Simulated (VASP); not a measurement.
## In2Sb: single point with PBE

In2Sb:

```
In Sb
1.0
     5.55825    0.00000    0.00000
     0.00000    7.69805    0.00000
     0.00000    0.00000    4.70187
In Sb
4 2
Cartesian
  1.6743 6.6995 2.3509
  4.4534 4.8476 0.0000
  3.8839 0.9985 2.3509
  1.1048 2.8505 0.0000
  2.7791 3.8490 2.3509
  0.0000 0.0000 0.0000
```

| Item | Value |
| --- | --- |
| Program | VASP 6.6.1 |
| Task | single point |
| Functional | PBE |
| Potentials or basis | VASP PAW PBE potentials, release 64 (In_d, Sb) |
| Cutoff | 520 eV |
| k mesh | 4 × 4 × 4 |
| Occupations | gaussian, width 0.1 eV |
| Spin | no spin polarisation |
| Dipole correction | no |
| Further INCAR settings | ALGO = Fast; EDIFF = 1e-07; NBANDS = 40 |

The pressure is -0.1 GPa. The largest force is 0.008 eV/Å and the band gap on the k mesh is zero (bands 31 and 32 overlap by 1.33 eV).

Forces on the atoms (eV/Å):
```
In   0.002  0.008  0.000
In   0.002 -0.008  0.000
In  -0.002 -0.008  0.000
In  -0.002  0.008  0.000
Sb   0.000  0.000  0.000
Sb   0.000  0.000  0.000
```

Stress tensor (GPa, compression positive):
```
-0.11  0.00  0.00
 0.00 -0.02  0.00
 0.00  0.00 -0.15
```

Levels at points of the mesh, in eV from the Fermi level:
```
           k point  band 27  band 28  band 29  band 30  band 31  band 32  band 33  band 34  band 35  band 36
(0.00, 0.00, 0.00)    -2.46    -2.17    -2.01    -1.22    -0.64     1.59     1.78     1.89     2.11     2.21
(0.50, 0.00, 0.00)    -1.63    -1.63    -1.01    -1.01     0.42     0.42     1.74     1.74     1.75     1.75
(0.00, 0.50, 0.00)    -1.96    -1.96    -1.95    -1.95     0.41     0.41     0.77     0.77     3.17     3.17
(0.50, 0.50, 0.00)    -2.24    -2.24    -1.58    -1.58     0.05     0.05     0.59     0.59     1.38     1.38
(0.00, 0.00, 0.50)    -2.18    -2.18    -1.48    -1.48    -0.47    -0.47     1.01     1.01     1.61     1.61
(0.50, 0.00, 0.50)    -3.38    -3.38    -2.66    -2.66    -0.64    -0.64     2.96     2.96     3.90     3.90
(0.00, 0.50, 0.50)    -2.63    -2.63    -2.04    -2.04    -0.77    -0.77     0.45     0.45     1.70     1.70
(0.50, 0.50, 0.50)    -3.29    -3.29    -1.41    -1.41    -0.40    -0.40     1.19     1.19     2.08     2.08
```

It took 9.8 min on 1 thread of Intel Xeon 8259CL, with other jobs on the host, peak memory 0.39 GiB.

Caveat: spin-orbit coupling is left out, which moves the levels of the heavy elements.
